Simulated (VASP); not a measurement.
# LiTi2P3 in VASP: further runs

Runs on LiTi2P3. Level: PBE. Tasks: single point, relaxation of cell and atoms.

Program: VASP 6.6.1. These are calculated values, not measurements. Logs are shortened: lines on timing, memory, paths and dates and some standing lists are left out, and cuts for length are marked.

## Step 1: The cell of the first run

It takes space group P-3m1 (No. 164, trigonal). Conventional cell: a = 3.478 Å, b = 3.478 Å, c = 8.594 Å, α = 90.00°, β = 90.00°, γ = 120.00°. Li (site symmetry -3m) has 6 P at 2.50 Å within 3.3 Å. Within 3.2 Å of Ti (site symmetry 3m) lie 6 P at 2.45 Å. P (site symmetry 3m) has 3 Ti at 2.45 Å and 3 Li at 2.50 Å within 3.2 Å. Within 3.2 Å of P (site symmetry -3m) lie 6 Ti at 2.45 Å.

## Step 2: Single point, PBE

INCAR

```
PREC = Accurate
ENCUT = 520
EDIFF = 1E-6
ISMEAR = 0
SIGMA = 0.1
LREAL = False
LASPH = True
NELM = 60
ALGO = Normal
ISIF = 2
LWAVE = False
LCHARG = False
GGA = PE
NBANDS = 30
```

KPOINTS

```
regular mesh
0
Gamma
  6 6 2
```

POSCAR

```
LiTi2P3
1.0
    3.4778419200      0.0000000000      0.0000000000
   -1.7389209600      3.0118994600      0.0000000000
    0.0000000000      0.0000000000      8.5940003300
Li Ti P
1 2 3
Direct
    0.0000000000      0.0000000000      0.0000000000
    0.3333333300      0.6666666700      0.3366513800
    0.6666666700      0.3333333300      0.6633486200
    0.3333333300      0.6666666700      0.8266972400
    0.6666666700      0.3333333300      0.1733027600
    0.0000000000      0.0000000000      0.5000000000
```

Potentials or basis: VASP PAW PBE potentials, release 64 (Li_sv, Ti_sv, P).

The run is started by

```console
$ cat potpaw_PBE.64/Li_sv/POTCAR potpaw_PBE.64/Ti_sv/POTCAR potpaw_PBE.64/P/POTCAR > POTCAR
$ mpirun -np 1 vasp_std > vasp.out
```

OUTCAR:

```text
PREC = Accurate
   ENCUT = 520
   EDIFF = 1E-6
   ISMEAR = 0
   LREAL = False
   LASPH = True
   NELM = 60
   ISIF = 2
   GGA = PE

 ion  position               nearest neighbor table
   1  0.000  0.000  0.000-   4 2.50   5 2.50   5 2.50   4 2.50   5 2.50   4 2.50
   2  0.333  0.667  0.337-   6 2.45   5 2.45   5 2.45   6 2.45   6 2.45   5 2.45
   3  0.667  0.333  0.663-   6 2.45   4 2.45   4 2.45   6 2.45   6 2.45   4 2.45
   4  0.333  0.667  0.827-   3 2.45   3 2.45   3 2.45   1 2.50   1 2.50   1 2.50
   5  0.667  0.333  0.173-   2 2.45   2 2.45   2 2.45   1 2.50   1 2.50   1 2.50
   6  0.000  0.000  0.500-   2 2.45   3 2.45   3 2.45   2 2.45   3 2.45   2 2.45

  LATTYP: Found a hexagonal cell.
 ALAT       =     3.4778419200
 C/A-ratio  =     2.4710727306

  Lattice vectors:

 A1 = (   3.4778419200,   0.0000000000,   0.0000000000)
 A2 = (  -1.7389209600,   3.0118994600,   0.0000000000)
 A3 = (   0.0000000000,   0.0000000000,   8.5940003300)

Analysis of symmetry for initial positions (statically):
=====================================================================
 Subroutine PRICEL returns:
 Original cell was already a primitive cell.

 Routine SETGRP: Setting up the symmetry group for a
 hexagonal supercell.

 Subroutine GETGRP returns: Found 12 space group operations
 (whereof 12 operations were pure point group operations)
 out of a pool of 24 trial point group operations.

The static configuration has the point symmetry D_3d.

Analysis of symmetry for dynamics (positions and initial velocities):
=====================================================================
 Subroutine PRICEL returns:
 Original cell was already a primitive cell.

 Routine SETGRP: Setting up the symmetry group for a
 hexagonal supercell.

 Subroutine GETGRP returns: Found 12 space group operations
 (whereof 12 operations were pure point group operations)
 out of a pool of 24 trial point group operations.

The dynamic configuration has the point symmetry D_3d.

 Subroutine INISYM returns: Found 12 space group operations
 (whereof 12 operations are pure point group operations),
 and found     1 'primitive' translations

----------------------------------------------------------------------------------------

                                     Primitive cell

  volume of cell :      90.0214

  direct lattice vectors                    reciprocal lattice vectors
     3.477841920  0.000000000  0.000000000     0.287534633  0.166008197  0.000000000
    -1.738920960  3.011899460  0.000000000     0.000000000  0.332016395  0.000000000
     0.000000000  0.000000000  8.594000330     0.000000000  0.000000000  0.116360247

  length of vectors
     3.477841920  3.477841926  8.594000330     0.332016395  0.332016395  0.116360247

  position of ions in fractional coordinates (direct lattice)
     0.000000000  0.000000000  0.000000000
     0.333333330  0.666666670  0.336651380
     0.666666670  0.333333330  0.663348620
     0.333333330  0.666666670  0.826697240
     0.666666670  0.333333330  0.173302760
     0.000000000  0.000000000  0.500000000

  ion indices of the primitive-cell ions
   primitive index   ion index
                 1           1
                 2           2
                 3           3
                 4           4
                 5           5
                 6           6

----------------------------------------------------------------------------------------

 KPOINTS: regular mesh

Automatic generation of k-mesh.
 Grid dimensions read from file:
 generate k-points for:    6    6    2

 Generating k-lattice:

  Cartesian coordinates                     Fractional coordinates (reciprocal lattice)
     0.047922439  0.027668033  0.000000000     0.166666667 -0.000000000  0.000000000
     0.000000000  0.055336066  0.000000000     0.000000000  0.166666667  0.000000000
     0.000000000  0.000000000  0.058180123     0.000000000  0.000000000  0.500000000

  Length of vectors
     0.055336066  0.055336066  0.058180123

  Shift w.r.t. Gamma in fractional coordinates (k-lattice)
     0.000000000  0.000000000  0.000000000

 Subroutine IBZKPT returns following result:
 ===========================================

 Found     14 irreducible k-points:

 Following reciprocal coordinates:
            Coordinates               Weight
  0.000000  0.000000  0.000000      1.000000
  0.166667 -0.000000  0.000000      6.000000
  0.333333 -0.000000  0.000000      6.000000
  0.500000  0.000000  0.000000      3.000000
  0.166667  0.166667  0.000000      6.000000
  0.333333  0.166667  0.000000     12.000000
  0.333333  0.333333  0.000000      2.000000
  0.000000  0.000000  0.500000      1.000000
  0.166667 -0.000000  0.500000      6.000000
  0.333333 -0.000000  0.500000      6.000000
  0.500000  0.000000  0.500000      3.000000
  0.166667  0.166667  0.500000      6.000000
  0.333333  0.166667  0.500000     12.000000
  0.333333  0.333333  0.500000      2.000000
   k-points           NKPTS =     14   k-points in BZ     NKDIM =     14   number of bands    NBANDS=     30
   number of dos      NEDOS =    301   number of ions     NIONS =      6
   total plane-waves  NPLWV =  50176
   dimension x,y,z NGX =    28 NGY =   28 NGZ =   64
   dimension x,y,z NGXF=    56 NGYF=   56 NGZF=  128
   ions per type =               1   2   3
   NGX,Y,Z   is equivalent  to a cutoff of  13.38, 13.38, 12.38 a.u.
   NGXF,Y,Z  is equivalent  to a cutoff of  26.77, 26.77, 24.76 a.u.
 SYSTEM =  unknown system
   PREC   = accura    normal or accurate (medium, high low for compatibility)
   ISTART =      0    job   : 0-new  1-cont  2-samecut
   ICHARG =      2    charge: 1-file 2-atom 10-const
   ISPIN  =      1    spin polarized calculation?
   LNONCOLLINEAR =      F non collinear calculations
   LSORBIT =      F    spin-orbit coupling
   LASPH  =      T    aspherical Exc in radial PAW
   ENCUT  =  520.0 eV  38.22 Ry    6.18 a.u.   6.47  6.47 15.98*2*pi/ulx,y,z
   NELM   =     60;   NELMIN=  2; NELMDL= -5     # of ELM steps
   EDIFF  = 0.1E-05   stopping-criterion for ELM
   LREAL  =      F    real-space projection
   EDIFFG = 0.1E-04   stopping-criterion for IOM
   NSW    =      0    number of steps for IOM
   IBRION =     -1    ionic relax: 0-MD 1-quasi-New 2-CG
   NFREE  =      0    steps in history (QN), initial steepest desc. (CG)
   ISIF   =      2    stress and relaxation
   ISYM   =      2    0-nonsym 1-usesym 2-fastsym
   POTIM  = 0.5000    time-step for ionic-motion
   TEBEG  =    0.0;   TEEND  =   0.0 temperature during run
   PSTRESS=    0.0 pullay stress
   NELECT =      42.0000    total number of electrons
   NUPDOWN=      -1.0000    fix difference up-down
   EMIN   =  10.00;   EMAX   =-10.00  energy-range for DOS
   EFERMI =   0.00;   METHOD = LEGACY
   ISMEAR =     0;   SIGMA  =   0.10  broadening in eV -4-tet -1-fermi 0-gaus
   EFERMI_NEDOS =   21; number of points for ismear=-14 and -15
   IALGO  =     38    algorithm
   IMIX   =      4    mixing-type and parameters
     AMIX     =   0.40;   BMIX     =  1.00
     AMIX_MAG =   1.60;   BMIX_MAG =  1.00
  volume/ion in A,a.u.               =      15.00       101.25
  Fermi-wavevector in a.u.,A,eV,Ry     =   1.269724  2.399431 21.935304  1.612199
  Thomas-Fermi vector in A             =   2.402750
   LORBIT       =      0    0 simple, 1 ext, 2 COOP (PROOUT), +10 PAW based schemes
   GGA     = PE    functional components
   LHFCALC =     F    Hartree Fock is set to
   AEXX    =    0.0000 exact exchange contribution
   IVDW    =     0    specifies the selected vdW correction
   LEPSILON=     F    determine dielectric tensor
   LRPA    =     F    only Hartree local field effects (RPA)
 non-spin polarized calculation
 Gauss-broadening in eV      SIGMA  =   0.10
  energy-cutoff  :      520.00
  volume of cell :       90.02
 maximum number of plane-waves:      2479
 NGX is ok and might be reduce to    28
   NGX = 13   NGY = 13   NGZ = 31

 number of electron      41.9999999 magnetization

 Free energy of the ion-electron system (eV)
  ---------------------------------------------------
  ext. energy  EPLUGINS =         0.00000000
  ---------------------------------------------------
  free energy    TOTEN  =       -38.64950548 eV

  energy without entropy =      -38.63863208  energy(sigma->0) =      -38.64406878

 E-fermi :   7.4728     XC(G=0): -10.9305

 val. band max:        7.4474763809   @ k =   0.1667  -0.0000   0.5000
 cond. band min:       7.5033166957   @ k =   0.3333  -0.0000   0.0000
 fundamental gap:      0.0558403148
 Fermi energy:         7.4727589013

 k-point     1 :       0.0000    0.0000    0.0000
  band No.  band energies     occupation
      1     -49.4992      2.00000
      2     -49.4908      2.00000
      3     -37.7730      2.00000
      4     -25.8303      2.00000
      5     -25.7472      2.00000
      6     -25.7352      2.00000
[... 22 lines left out ...]
     29      10.7592      0.00000
     30      12.7238      0.00000

 k-point     2 :       0.1667   -0.0000    0.0000
  band No.  band energies     occupation
      1     -49.4962      2.00000
      2     -49.4888      2.00000
      3     -37.7720      2.00000
      4     -25.8222      2.00000
      5     -25.7690      2.00000
      6     -25.7517      2.00000
[... 22 lines left out ...]
     29      10.6851      0.00000
     30      11.7476      0.00000

 k-point     3 :       0.3333   -0.0000    0.0000
  band No.  band energies     occupation
      1     -49.4900      2.00000
      2     -49.4853      2.00000
      3     -37.7703      2.00000
      4     -25.8301      2.00000
      5     -25.8174      2.00000
      6     -25.7829      2.00000
[... 22 lines left out ...]
     29      10.7550      0.00000
     30      12.2094      0.00000

 k-point     4 :       0.5000    0.0000    0.0000
  band No.  band energies     occupation
      1     -49.4865      2.00000
      2     -49.4839      2.00000
      3     -37.7694      2.00000
      4     -25.8570      2.00000
      5     -25.8393      2.00000
      6     -25.7745      2.00000
[... 22 lines left out ...]
     29      11.1696      0.00000
     30      11.9212      0.00000

 k-point     5 :       0.1667    0.1667    0.0000
  band No.  band energies     occupation
      1     -49.4916      2.00000
      2     -49.4861      2.00000
      3     -37.7707      2.00000
      4     -25.8176      2.00000
      5     -25.8013      2.00000
      6     -25.7830      2.00000
[... 22 lines left out ...]
     29      10.6478      0.00000
     30      11.5006      0.00000
[... 196 lines left out ...]
     29      11.0201      0.00000
     30      12.5628      0.00000

 k-point    12 :       0.1667    0.1667    0.5000
  band No.  band energies     occupation
      1     -49.4916      2.00000
      2     -49.4861      2.00000
      3     -37.7707      2.00000
      4     -25.8176      2.00000
      5     -25.8013      2.00000
      6     -25.7829      2.00000
[... 22 lines left out ...]
     29      10.5969      0.00000
     30      11.5501      0.00000

 k-point    13 :       0.3333    0.1667    0.5000
  band No.  band energies     occupation
      1     -49.4866      2.00000
      2     -49.4839      2.00000
      3     -37.7694      2.00000
      4     -25.8413      2.00000
      5     -25.8276      2.00000
      6     -25.7840      2.00000
[... 22 lines left out ...]
     29      11.0155      0.00000
     30      11.3355      0.00000

 k-point    14 :       0.3333    0.3333    0.5000
  band No.  band energies     occupation
      1     -49.4840      2.00000
      2     -49.4840      2.00000
      3     -37.7690      2.00000
      4     -25.8233      2.00000
      5     -25.8172      2.00000
      6     -25.8172      2.00000
[... 22 lines left out ...]
     29      10.5927      0.00000
     30      10.8074      0.00000

------------------------ aborting loop because EDIFF is reached ----------------------------------------

  FORCE on cell =-STRESS in cart. coord.  units (eV):
  Direction    XX          YY          ZZ          XY          YZ          ZX
  --------------------------------------------------------------------------------------
  -------------------------------------------------------------------------------------
  Total        3.2152903      3.2152903      5.2532111      0.0000000      0.0000000      0.0000000
  in kB       57.2249073     57.2249075     93.4952964      0.0000000      0.0000000      0.0000000
  external PRESSURE =      69.3150371 kB  Pullay stress =       0.0000000 kB

 VOLUME and BASIS-vectors are now :
 -----------------------------------------------------------------------------
  energy-cutoff  :      520.00
  volume of cell :       90.02
      direct lattice vectors                 reciprocal lattice vectors
     3.477841920  0.000000000  0.000000000     0.287534633  0.166008197  0.000000000
    -1.738920960  3.011899460  0.000000000     0.000000000  0.332016395  0.000000000
     0.000000000  0.000000000  8.594000330     0.000000000  0.000000000  0.116360247

 POSITION                                       TOTAL-FORCE (eV/Angst)
 -----------------------------------------------------------------------------------
      0.00000      0.00000      0.00000         0.000000      0.000000      0.000000
     -0.00000      2.00793      2.89318        -0.000000     -0.000000     -0.405711
      1.73892      1.00397      5.70082         0.000000      0.000000      0.405711
     -0.00000      2.00793      7.10464         0.000000     -0.000000     -0.190099
      1.73892      1.00397      1.48936        -0.000000      0.000000      0.190099
      0.00000      0.00000      4.29700         0.000000      0.000000      0.000000
 -----------------------------------------------------------------------------------
    total drift:                                0.000000      0.000000      0.000000

  FREE ENERGIE OF THE ION-ELECTRON SYSTEM (eV)
  ---------------------------------------------------
  free  energy   TOTEN  =       -38.6495054752 eV

  energy  without entropy=      -38.6386320767  energy(sigma->0) =      -38.64406878
```

Run time: 22 s. Hardware: 1 thread of Intel Xeon 6975P-C (Granite Rapids), shared host; peak memory 0.22 GiB.

What came out:

```
Free energy            : -38.6495 eV
Largest force          : 0.406 eV/Å
Band gap on the k mesh : zero (bands 21 and 22 overlap by 1.10 eV)
```

Forces on the atoms (eV/Å):
```
Li   0.000  0.000  0.000
Ti   0.000  0.000 -0.406
Ti   0.000  0.000  0.406
P    0.000  0.000 -0.190
P    0.000  0.000  0.190
P    0.000  0.000  0.000
```

Levels at points of the mesh, in eV from the Fermi level:
```tsv
k point	band 17	band 18	band 19	band 20	band 21	band 22	band 23	band 24	band 25	band 26
(0.00, 0.00, 0.00)	-1.17	-1.17	0.20	0.20	0.69	1.21	1.21	1.30	1.54	1.54
(0.50, 0.00, 0.00)	-2.78	-1.90	-1.04	-0.99	-0.82	-0.42	1.25	1.78	1.89	2.25
(0.00, 0.00, 0.50)	-1.13	-1.13	-0.60	0.21	0.21	1.22	1.22	1.38	1.38	1.67
(0.50, 0.00, 0.50)	-2.75	-2.45	-1.41	-0.98	-0.33	-0.04	1.00	1.78	1.80	2.27
```

Caveat: the k points lie up to 0.37 Å⁻¹ apart, too coarse for converged energies and pressures of a metal; the cutoff is under 1.25 times the usual one of these potentials, so pressure, stress and relaxed cells hold a basis-set (Pulay) error.

(Continued in part 2 of 3.)

The gap in the log of VASP goes by the Fermi energy; the results here count the filled bands.